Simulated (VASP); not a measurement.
Write the native input for VASP 6.6.1 that does the following.

```yaml
Task: single point
Functional: PBE
Potentials_or_basis: VASP PAW PBE potentials, release 64 (S, Ti_sv)
Cutoff: 500 eV
k_mesh: 8 × 8 × 5
Occupations: fermi-dirac, width 0.1 eV
Spin: no spin polarisation
Dipole_correction: no
Further_INCAR_settings: ALGO = Normal; EDIFF = 1e-06; NBANDS = 22
```

The structure of Ti2S lies in POSCAR:

```
Ti2S
1.0
    3.3042255165      0.0000000000      0.0000000000
   -1.6521127582      2.8615432371      0.0000000000
    0.0000000000      0.0000000000      5.1641305496
S Ti
1 2
Direct
    0.0000000000      0.0000000000      0.0000000000
    0.3333333333      0.6666666667      0.2863304772
    0.6666666667      0.3333333333      0.7136695228
```

One way to write it, as run:

INCAR

```
  PREC = Accurate
  ENCUT = 500
  EDIFF = 1E-6
  ISMEAR = -1
  SIGMA = 0.1
  LREAL = False
  LASPH = True
  NELM = 120
  ALGO = Normal
  ISIF = 2
  LWAVE = False
  LCHARG = True
  GGA = PE
  LELF = True
  LVHAR = True
  NBANDS = 22
  GGA_COMPAT = False
```

KPOINTS

```
Automatic mesh
0
Gamma
  8 8 5
```

Potentials or basis: VASP PAW PBE potentials, release 64 (S, Ti_sv).

Run with:

```console
$ cat potpaw_PBE.64/S/POTCAR potpaw_PBE.64/Ti_sv/POTCAR > POTCAR
$ mpirun -np 1 vasp_std > vasp.out
```

It gave:

| Quantity | Value |
| --- | --- |
| Pressure | 0.0 GPa |
| Largest force | 0.033 eV/Å |
| Band gap on the k mesh | zero (bands 15 and 16 overlap by 0.12 eV) |

Wall time 26 s on 1 thread of Intel Xeon 8481C, on a shared host, peak memory 0.18 GiB.
